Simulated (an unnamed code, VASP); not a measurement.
# TiAl3 in VASP and in the unnamed code

```xyz
4
Lattice="4.0743 0.0000 0.0000 0.0000 4.0743 0.0000 0.0000 0.0000 4.0150" Properties=species:S:1:pos:R:3 pbc="T T T"
Ti    0.0000    0.0000    0.0000
Al    2.0372    2.0372    0.0000
Al    2.0372    0.0000    2.0075
Al    0.0000    2.0372    2.0075
```

Change from the starting cell: strain +0.030 along x and y, +0.015 along z, atoms carried along.

Alike in both runs: task single point; functional r2SCAN; k mesh 12 × 12 × 12; occupations gaussian, width 0.15 eV; no spin polarisation.

|  | VASP | unnamed code |
| --- | --- | --- |
| version | VASP 6.6.1 | unnamed code |
| potentials or method | VASP PAW PBE potentials, release 64 (Ti_sv, Al) | scalar-relativistic, plane waves, PAW |
| plane-wave cutoff (eV) | 520 | 500 |
| valence electrons in the cell | 21 | 21 |

The unnamed code gave:

| Item | Value |
| --- | --- |
| gap on the k mesh at the Fermi level (eV) | none |
| pressure (GPa) | -7.3 |
| traceless stress, the component that is largest in VASP (GPa) | 1.07 |

Task: Which values does VASP return?

Result: gap on the k mesh at the Fermi level (eV): none; pressure (GPa): -7.4; traceless stress, the component that is largest in VASP (GPa): 1.07.

VASP's potentials were made for PBE, not for r2SCAN. A gap of «none» marks a metal or a gap that the smearing closes. The functional is the same, so the differences come from potentials, cutoffs and numerics.

How long it took:

- unnamed code: 10 s of wall time on 2 threads of an Intel Xeon Platinum 8488C (Sapphire Rapids), started by `dft run input.yaml --threads 2 --pin off --max-ram 5120MiB --backend cpu --events-out ev --progress --plain --runs-dir out`.

Each time is that of a single run on a shared host, so it is rough. A run may also have computed things that aren't shown. The unnamed code was a development build. These times show the scale of the cost.
